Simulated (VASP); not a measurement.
Input of a VASP 6.6.1 run:

Contents of INCAR:

```
PREC = Accurate ; ENCUT = 500
EDIFF = 1E-6 ; ISMEAR = 0
SIGMA = 0.02 ; LREAL = False
LASPH = True ; NELM = 120
ALGO = Normal ; ISIF = 2
LWAVE = False ; LCHARG = False
GGA = PS ; NBANDS = 48
GGA_COMPAT = False
```

The input KPOINTS:

```
Automatic mesh
0
Gamma
  9 9 2
```

The input POSCAR:

```
InSe
1.0
    4.0080347053      0.0000000000      0.0000000000
   -2.0040173527      3.4710598740      0.0000000000
    0.0000000000      0.0000000000     16.8848652069
In Se
4 4
Direct
    0.0000000000      0.0000000000      0.5822208509
    0.0000000000      0.0000000000      0.4177791491
    0.3333333333      0.6666666667      0.9177858178
    0.3333333333      0.6666666667      0.0822141822
    0.6666666667      0.3333333333      0.8421091595
    0.6666666667      0.3333333333      0.1578908405
    0.3333333333      0.6666666667      0.6578866813
    0.3333333333      0.6666666667      0.3421133187
```

Potentials or basis: VASP PAW PBE potentials, release 64 (In_d, Se).

Run with:

```console
$ cat potpaw_PBE.64/In_d/POTCAR potpaw_PBE.64/Se/POTCAR > POTCAR
$ mpirun -np 1 vasp_std > vasp.out
```

Task: Predict the largest force.

Result: 0.020 eV/Å.

Task: Predict the pressure.

Result: 0.1 GPa.

Task: Estimate the band gap on the k mesh.

Result: 0.37 eV.

Forces in eV/Å, atoms in the order of the input:
```
In   0.000  0.000 -0.018
In   0.000  0.000  0.018
In   0.000  0.000  0.018
In   0.000  0.000 -0.018
Se   0.000  0.000 -0.020
Se   0.000  0.000  0.020
Se   0.000  0.000  0.020
Se   0.000  0.000 -0.020
```

Caveat: the PAW data sets were made with another functional, which shifts forces and pressure a little; spin-orbit coupling is left out, which moves the levels of the heavy elements; this functional lacks dispersion, which binds layers or chains, so the pressure and a relaxed spacing across them are unreliable.

Time and hardware: the PBEsol single point behind this (8 atoms in its input) needed 7.4 min of wall time on one MPI rank of virtual AMD Turin. The host was shared with other jobs, which can slow a run.
